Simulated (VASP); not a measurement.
# MoS2 (R3m) in VASP: single point with PBE+D3(BJ)

Aim: the single point of MoS2 with PBE+D3(BJ).

Everything below comes from runs of VASP 6.6.1. Logs are shortened: lines on timing, memory, paths and dates and some standing lists are left out, and cuts for length are marked.

**1. The cell of the first run**

Symmetry: R3m, No. 160, trigonal system. Conventional cell: a = 3.153 Å, b = 3.153 Å, c = 18.002 Å, α = 90.00°, β = 90.00°, γ = 120.00°. Mo (site symmetry 3m) has 6 S at 2.40 Å and 6 Mo at 3.15 Å within 3.2 Å. S (site symmetry 3m) has 3 Mo at 2.40 Å and 7 S at 3.13 to 3.15 Å within 3.2 Å. S (site symmetry 3m) has 3 Mo at 2.40 Å and 7 S at 3.13 to 3.15 Å within 3.2 Å.

**2. Single point, PBE+D3(BJ)**

The input, INCAR:

```
PREC = Accurate
ENCUT = 500
EDIFF = 1E-6
ISMEAR = 0
SIGMA = 0.02
LREAL = F
LASPH = T
NELM = 120
ALGO = Normal
ISIF = 2
LWAVE = F
LCHARG = T
GGA = PE
IVDW = 12
LELF = T
LVHAR = T
NBANDS = 20
GGA_COMPAT = F
```

The input, KPOINTS:

```
regular mesh
0
Gamma
  12 12 12
```

The input, POSCAR:

```
MoS2
1.0
    1.5765522217      0.9102228496      6.0007550490
   -1.5765522217      0.9102228496      6.0007550490
    0.0000000000     -1.8204456992      6.0007550490
Mo S
1 2
Direct
    0.9997505123      0.9997505123      0.9997505123
    0.4199610574      0.4199610574      0.4199610574
    0.2462894504      0.2462894504      0.2462894504
```

Potentials or basis: VASP PAW PBE potentials, release 64 (Mo_sv, S).

On the command line:

```bash
cat potpaw_PBE.64/Mo_sv/POTCAR potpaw_PBE.64/S/POTCAR > POTCAR
mpirun -np 1 vasp_std > vasp.out
```

OUTCAR:

```text
PREC = Accurate
   ENCUT = 500
   EDIFF = 1E-6
   ISMEAR = 0
   LREAL = F
   LASPH = T
   NELM = 120
   ISIF = 2
   GGA = PE
   IVDW = 12
 IVDW          = 12

 ion  position               nearest neighbor table
   1  1.000  1.000  1.000-   3 2.40   3 2.40   3 2.40   2 2.40   2 2.40   2 2.40
   2  0.420  0.420  0.420-   1 2.40   1 2.40   1 2.40
   3  0.246  0.246  0.246-   1 2.40   1 2.40   1 2.40

  LATTYP: Found a trigonal (rhomboedric) cell.
 ALAT       =     6.2708120448
 COS(alpha) =     0.8735848426

  Lattice vectors:

 A1 = (   1.5765522217,   0.9102228496,   6.0007550490)
 A2 = (  -1.5765522217,   0.9102228496,   6.0007550490)
 A3 = (   0.0000000000,  -1.8204456992,   6.0007550490)

Analysis of symmetry for initial positions (statically):
=====================================================================
 Subroutine PRICEL returns:
 Original cell was already a primitive cell.

 Routine SETGRP: Setting up the symmetry group for a
 trigonal (rhombohedral) supercell.

 Subroutine GETGRP returns: Found  6 space group operations
 (whereof  6 operations were pure point group operations)
 out of a pool of 12 trial point group operations.

The static configuration has the point symmetry C_3v.

Analysis of symmetry for dynamics (positions and initial velocities):
=====================================================================
 Subroutine PRICEL returns:
 Original cell was already a primitive cell.

 Routine SETGRP: Setting up the symmetry group for a
 trigonal (rhombohedral) supercell.

 Subroutine GETGRP returns: Found  6 space group operations
 (whereof  6 operations were pure point group operations)
 out of a pool of 12 trial point group operations.

The dynamic configuration has the point symmetry C_3v.

 Subroutine INISYM returns: Found  6 space group operations
 (whereof  6 operations are pure point group operations),
 and found     1 'primitive' translations

----------------------------------------------------------------------------------------

                                     Primitive cell

  volume of cell :      51.6670

  direct lattice vectors                    reciprocal lattice vectors
     1.576552222  0.910222850  6.000755049     0.317147756  0.183105343  0.055548565
    -1.576552222  0.910222850  6.000755049    -0.317147756  0.183105343  0.055548565
     0.000000000 -1.820445699  6.000755049     0.000000000 -0.366210685  0.055548565

  length of vectors
     6.270812045  6.270812045  6.270812045     0.370399661  0.370399661  0.370399661

  position of ions in fractional coordinates (direct lattice)
     0.999750512  0.999750512  0.999750512
     0.419961057  0.419961057  0.419961057
     0.246289450  0.246289450  0.246289450

  ion indices of the primitive-cell ions
   primitive index   ion index
                 1           1
                 2           2
                 3           3

----------------------------------------------------------------------------------------

 KPOINTS: regular mesh

Automatic generation of k-mesh.
 Grid dimensions read from file:
 generate k-points for:   12   12   12

 Generating k-lattice:

  Cartesian coordinates                     Fractional coordinates (reciprocal lattice)
     0.026428980  0.015258779  0.004629047     0.083333333 -0.000000000  0.000000000
    -0.026428980  0.015258779  0.004629047    -0.000000000  0.083333333  0.000000000
     0.000000000 -0.030517557  0.004629047     0.000000000  0.000000000  0.083333333

  Length of vectors
     0.030866638  0.030866638  0.030866638

  Shift w.r.t. Gamma in fractional coordinates (k-lattice)
     0.000000000  0.000000000  0.000000000

 Subroutine IBZKPT returns following result:
 ===========================================

 Found    189 irreducible k-points:

 Following reciprocal coordinates:
            Coordinates               Weight
  0.000000  0.000000  0.000000      1.000000
  0.083333 -0.000000 -0.000000      6.000000
  0.166667 -0.000000 -0.000000      6.000000
  0.250000  0.000000 -0.000000      6.000000
  0.333333  0.000000  0.000000      6.000000
  0.416667  0.000000  0.000000      6.000000
[... 16 lines left out ...]
  0.500000  0.166667  0.000000     12.000000
 -0.416667  0.166667  0.000000     12.000000
 [... further k-points ...]
   k-points           NKPTS =    189   k-points in BZ     NKDIM =    189   number of bands    NBANDS=     20
   number of dos      NEDOS =    301   number of ions     NIONS =      3
   total plane-waves  NPLWV = 110592
   dimension x,y,z NGX =    48 NGY =   48 NGZ =   48
   dimension x,y,z NGXF=    96 NGYF=   96 NGZF=   96
   ions per type =               1   2
   NGX,Y,Z   is equivalent  to a cutoff of  12.73, 12.73, 12.73 a.u.
   NGXF,Y,Z  is equivalent  to a cutoff of  25.45, 25.45, 25.45 a.u.
 SYSTEM =  unknown system
   PREC   = accura    normal or accurate (medium, high low for compatibility)
   ISTART =      0    job   : 0-new  1-cont  2-samecut
   ICHARG =      2    charge: 1-file 2-atom 10-const
   ISPIN  =      1    spin polarized calculation?
   LNONCOLLINEAR =      F non collinear calculations
   LSORBIT =      F    spin-orbit coupling
   LASPH  =      T    aspherical Exc in radial PAW
   ENCUT  =  500.0 eV  36.75 Ry    6.06 a.u.  11.43 11.43 11.43*2*pi/ulx,y,z
   NELM   =    120;   NELMIN=  2; NELMDL= -5     # of ELM steps
   EDIFF  = 0.1E-05   stopping-criterion for ELM
   LREAL  =      F    real-space projection
   EDIFFG = 0.1E-04   stopping-criterion for IOM
   NSW    =      0    number of steps for IOM
   IBRION =     -1    ionic relax: 0-MD 1-quasi-New 2-CG
   NFREE  =      0    steps in history (QN), initial steepest desc. (CG)
   ISIF   =      2    stress and relaxation
   ISYM   =      2    0-nonsym 1-usesym 2-fastsym
   POTIM  = 0.5000    time-step for ionic-motion
   TEBEG  =    0.0;   TEEND  =   0.0 temperature during run
   PSTRESS=    0.0 pullay stress
   NELECT =      26.0000    total number of electrons
   NUPDOWN=      -1.0000    fix difference up-down
   EMIN   =  10.00;   EMAX   =-10.00  energy-range for DOS
   EFERMI =   0.00;   METHOD = LEGACY
   ISMEAR =     0;   SIGMA  =   0.02  broadening in eV -4-tet -1-fermi 0-gaus
   EFERMI_NEDOS =   21; number of points for ismear=-14 and -15
   IALGO  =     38    algorithm
   IMIX   =      4    mixing-type and parameters
     AMIX     =   0.40;   BMIX     =  1.00
     AMIX_MAG =   1.60;   BMIX_MAG =  1.00
  volume/ion in A,a.u.               =      17.22       116.22
  Fermi-wavevector in a.u.,A,eV,Ry     =   1.302152  2.460710 23.070020  1.695599
  Thomas-Fermi vector in A             =   2.433238
   LORBIT       =      0    0 simple, 1 ext, 2 COOP (PROOUT), +10 PAW based schemes
   GGA     = PE    functional components
   LHFCALC =     F    Hartree Fock is set to
   AEXX    =    0.0000 exact exchange contribution
   IVDW    =    12    specifies the selected vdW correction
   LEPSILON=     F    determine dielectric tensor
   LRPA    =     F    only Hartree local field effects (RPA)
 non-spin polarized calculation
 Gauss-broadening in eV      SIGMA  =   0.02
  energy-cutoff  :      500.00
  volume of cell :       51.67
 maximum number of plane-waves:      1326
 NGX is ok and might be reduce to    48

 number of electron      26.0000001 magnetization

 Free energy of the ion-electron system (eV)
  ---------------------------------------------------
  ext. energy  EPLUGINS =         0.00000000
  ---------------------------------------------------
  free energy    TOTEN  =       -21.76668687 eV

  energy without entropy =      -21.76668687  energy(sigma->0) =      -21.76668687

 E-fermi :   8.3329     XC(G=0): -11.0505

 val. band max:        8.0796144478   @ k =   0.5000   0.5000   0.5000
 cond. band min:       8.8897997706   @ k =  -0.1667   0.1667   0.0000
 fundamental gap:      0.8101853227
 Fermi energy:         8.3329483195

 k-point     1 :       0.0000    0.0000    0.0000
  band No.  band energies     occupation
      1     -53.5242      2.00000
      2     -27.6889      2.00000
      3     -27.4482      2.00000
      4     -27.4482      2.00000
      5      -7.1116      2.00000
      6      -5.3154      2.00000
[... 12 lines left out ...]
     19      16.0618      0.00000
     20      17.0931      0.00000

 k-point     2 :       0.0833   -0.0000   -0.0000
  band No.  band energies     occupation
      1     -53.5214      2.00000
      2     -27.6834      2.00000
      3     -27.4764      2.00000
      4     -27.4545      2.00000
      5      -7.0019      2.00000
      6      -5.2830      2.00000
[... 12 lines left out ...]
     19      16.5105      0.00000
     20      17.0655      0.00000

 k-point     3 :       0.1667   -0.0000   -0.0000
  band No.  band energies     occupation
      1     -53.5136      2.00000
      2     -27.6682      2.00000
      3     -27.5527      2.00000
      4     -27.4720      2.00000
      5      -6.6883      2.00000
      6      -5.1901      2.00000
[... 12 lines left out ...]
     19      16.7367      0.00000
     20      17.2954      0.00000

 k-point     4 :       0.2500    0.0000   -0.0000
  band No.  band energies     occupation
      1     -53.5030      2.00000
      2     -27.6556      2.00000
      3     -27.6475      2.00000
      4     -27.4956      2.00000
      5      -6.2191      2.00000
      6      -5.0520      2.00000
[... 12 lines left out ...]
     19      16.2386      0.00000
     20      17.1310      0.00000

 k-point     5 :       0.3333    0.0000    0.0000
  band No.  band energies     occupation
      1     -53.4923      2.00000
      2     -27.7569      2.00000
      3     -27.6266      2.00000
      4     -27.5192      2.00000
      5      -5.6826      2.00000
      6      -4.8995      2.00000
[... 12 lines left out ...]
     19      15.6776      0.00000
     20      15.7917      0.00000

 k-point     6 :       0.4167    0.0000    0.0000
  band No.  band energies     occupation
      1     -53.4845      2.00000
      2     -27.8301      2.00000
      3     -27.6113      2.00000
      4     -27.5364      2.00000
      5      -5.2216      2.00000
      6      -4.7814      2.00000
[... 12 lines left out ...]
     19      14.8840      0.00000
     20      15.5042      0.00000

 k-point     7 :       0.5000    0.0000   -0.0000
  band No.  band energies     occupation
      1     -53.4817      2.00000
      2     -27.8567      2.00000
      3     -27.6057      2.00000
      4     -27.5427      2.00000
      5      -5.0273      2.00000
      6      -4.7419      2.00000
[... 12 lines left out ...]
     19      14.6972      0.00000
     20      15.4548      0.00000
[... 277 lines left out ...]
 k-point    20 :       0.2500    0.1667    0.0000
  band No.  band energies     occupation
      1     -53.5069      2.00000
      2     -27.6551      2.00000
      3     -27.6132      2.00000
      4     -27.4921      2.00000
      5      -6.3658      2.00000
      6      -5.1548      2.00000
[... 12 lines left out ...]
     19      16.6404      0.00000
     20      17.0168      0.00000

 k-point    21 :       0.3333    0.1667    0.0000
  band No.  band energies     occupation
      1     -53.4977      2.00000
      2     -27.6872      2.00000
      3     -27.6371      2.00000
      4     -27.5273      2.00000
      5      -5.9278      2.00000
      6      -5.0262      2.00000
[... 12 lines left out ...]
     19      16.5542      0.00000
     20      17.2472      0.00000

 k-point    22 :       0.4167    0.1667   -0.0000
  band No.  band energies     occupation
      1     -53.4884      2.00000
      2     -27.7567      2.00000
      3     -27.6190      2.00000
      4     -27.5662      2.00000
      5      -5.4411      2.00000
      6      -4.8703      2.00000
[... 12 lines left out ...]
     19      16.3116      0.00000
     20      16.8204      0.00000

 k-point    23 :       0.5000    0.1667    0.0000
  band No.  band energies     occupation
      1     -53.4817      2.00000
      2     -27.8058      2.00000
      3     -27.6058      2.00000
      4     -27.5958      2.00000
      5      -5.0401      2.00000
      6      -4.7374      2.00000
[... 12 lines left out ...]
     19      16.2315      0.00000
     20      16.6697      0.00000

 k-point    24 :      -0.4167    0.1667    0.0000
  band No.  band energies     occupation
      1     -53.4792      2.00000
      2     -27.8234      2.00000
      3     -27.6069      2.00000
      4     -27.6009      2.00000
      5      -4.8820      2.00000
      6      -4.6833      2.00000
[... 12 lines left out ...]
     19      16.2789      0.00000
     20      16.7035      0.00000

 [... further k-points ...]

------------------------ aborting loop because EDIFF is reached ----------------------------------------

 Edisp (eV)   -1.31970

 E8    (eV) :    -0.5322

  FORCE on cell =-STRESS in cart. coord.  units (eV):
  Direction    XX          YY          ZZ          XY          YZ          ZX
  --------------------------------------------------------------------------------------
  -------------------------------------------------------------------------------------
  Total      -0.02942    -0.02942    -0.04232     0.00000     0.00000     0.00000
  in kB      -0.91234    -0.91234    -1.31238     0.00000     0.00000     0.00000
  external pressure =       -1.05 kB  Pullay stress =        0.00 kB

 VOLUME and BASIS-vectors are now :
 -----------------------------------------------------------------------------
  energy-cutoff  :      500.00
  volume of cell :       51.67
      direct lattice vectors                 reciprocal lattice vectors
     1.576552222  0.910222850  6.000755049     0.317147756  0.183105343  0.055548565
    -1.576552222  0.910222850  6.000755049    -0.317147756  0.183105343  0.055548565
     0.000000000 -1.820445699  6.000755049     0.000000000 -0.366210685  0.055548565

 POSITION                                       TOTAL-FORCE (eV/Angst)
 -----------------------------------------------------------------------------------
      0.00000      0.00000     17.99777         0.000000     -0.000000      0.000108
      0.00000      0.00000      7.56025         0.000000      0.000000     -0.006296
      0.00000      0.00000      4.43377         0.000000     -0.000000      0.006188
 -----------------------------------------------------------------------------------
    total drift:                                0.000000      0.000000      0.000077

  FREE ENERGIE OF THE ION-ELECTRON SYSTEM (eV)
  ---------------------------------------------------
  free  energy   TOTEN  =       -23.0863832318 eV

  energy  without entropy=      -23.0863832318  energy(sigma->0) =      -23.08638323
```

Wall time 7.5 min (1 thread of Intel Xeon 8481C, shared host); peak memory 0.44 GiB.

What came out:

* Free energy: -23.0864 eV
* Pressure: -0.1 GPa
* Largest force: 0.006 eV/Å
* Band gap on the k mesh: 0.81 eV (least direct gap 1.77 eV)
* Dispersion energy per atom: -0.440 eV

Forces in eV/Å, atoms in the order of the input:
```
Mo   0.000  0.000  0.000
S    0.000  0.000 -0.006
S    0.000  0.000  0.006
```

A k mesh can miss the band edges.
